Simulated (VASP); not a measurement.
## BeTe: single point with PBE

System: BeTe, a sheet with vacuum.

```xyz
2
Lattice="3.9174 0.0000 0.0000 0.0000 5.5400 0.0000 0.0000 0.0000 14.0000" Properties=species:S:1:pos:R:3 pbc="T T T"
Be    1.9587    2.7706    7.0000
Te    0.0000    1.3856    7.0000
```

```yaml
Program: VASP 6.6.1
Task: single point
Functional: PBE
Potentials_or_basis: VASP PAW PBE potentials, release 64 (Be, Te)
Cutoff: 520 eV
k_mesh: 4 × 4 × 1
Occupations: gaussian, width 0.1 eV
Spin: no spin polarisation
Dipole_correction: yes
Further_INCAR_settings: ALGO = Normal; EDIFF = 1e-06; NBANDS = 11; NELMDL = -8
```

```
Largest force          : 1.987 eV/Å
Band gap on the k mesh : 0.86 eV
```

Forces on the atoms (eV/Å):
```
Be   0.000 -1.987  0.000
Te   0.000  1.987  0.000
```

Levels at points of the mesh, in eV from the valence-band top:
| k point | band 2 | band 3 | band 4 | band 5 | band 6 | band 7 |
| --- | --- | --- | --- | --- | --- | --- |
| (0.00, 0.00, 0.00) | -2.01 | -1.22 | -0.70 | 0.94 | 4.13 | 4.13 |
| (0.50, 0.00, 0.00) | -4.06 | -1.27 | -0.06 | 1.58 | 2.59 | 4.50 |
| (0.00, 0.50, 0.00) | -2.72 | -1.10 | -0.65 | 2.72 | 3.25 | 4.04 |
| (0.50, 0.50, 0.00) | -3.97 | -1.71 | 0.00 | 0.86 | 2.74 | 6.62 |

Run time: 40 s on 1 thread of Intel(R) Xeon(R) Platinum 8375C CPU @ 2.90GHz (Ice Lake), on a shared host, peak memory 0.36 GiB.

Caveat: spin-orbit coupling is left out, which moves the levels of the heavy elements.
